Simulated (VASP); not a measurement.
Input of a VASP 6.6.1 run:

INCAR

```
SYSTEM = CaF2
PREC = Accurate
ENCUT = 600
EDIFF = 1E-6
ISMEAR = 0
SIGMA = 0.15
LREAL = .False.
LASPH = .True.
NELM = 120
ALGO = Normal
ISIF = 2
LWAVE = .False.
LCHARG = .False.
GGA = PE
NBANDS = 19
GGA_COMPAT = .False.
```

KPOINTS

```
regular mesh
0
Gamma
  4 4 4
  0 0 0
```

Contents of POSCAR:

```
CaF2
1.0
    3.6099146235     -0.0000000026      0.0000000000
   -1.8049573094      3.1262777707      0.0000000000
    0.0000000000      0.0000000000      4.6273267390
Ca F
1 2
Direct
    0.3333333333      0.6666666667      0.1227982786
    0.0000000000      0.0000000000      0.3290411302
    0.6666666667      0.3333333333      0.9164648312
```

Potentials or basis: VASP PAW PBE potentials, release 64 (Ca_sv, F).

Run with:

```sh
$ cat potpaw_PBE.64/Ca_sv/POTCAR potpaw_PBE.64/F/POTCAR > POTCAR
$ mpirun -np 1 vasp_std > vasp.out
```

Question: What does it give for the pressure?

Answer: 0.4 GPa.

Question: Predict the band gap on the k mesh.

Answer: 6.53 eV, direct.

Question: Estimate the largest force.

Answer: 0.041 eV/Å.

Forces on the atoms (eV/Å):
```
Ca   0.000  0.000 -0.001
F    0.000  0.000  0.041
F    0.000  0.000 -0.040
```

Caveat: the k points lie up to 0.50 Å⁻¹ apart. As with any semilocal functional, this PBE gap is likely too small.

The PBE single point behind this (3 atoms in its input) took 25 s of wall time on one MPI rank of Intel Xeon Platinum 8375C (Ice Lake). The host was shared with other jobs.
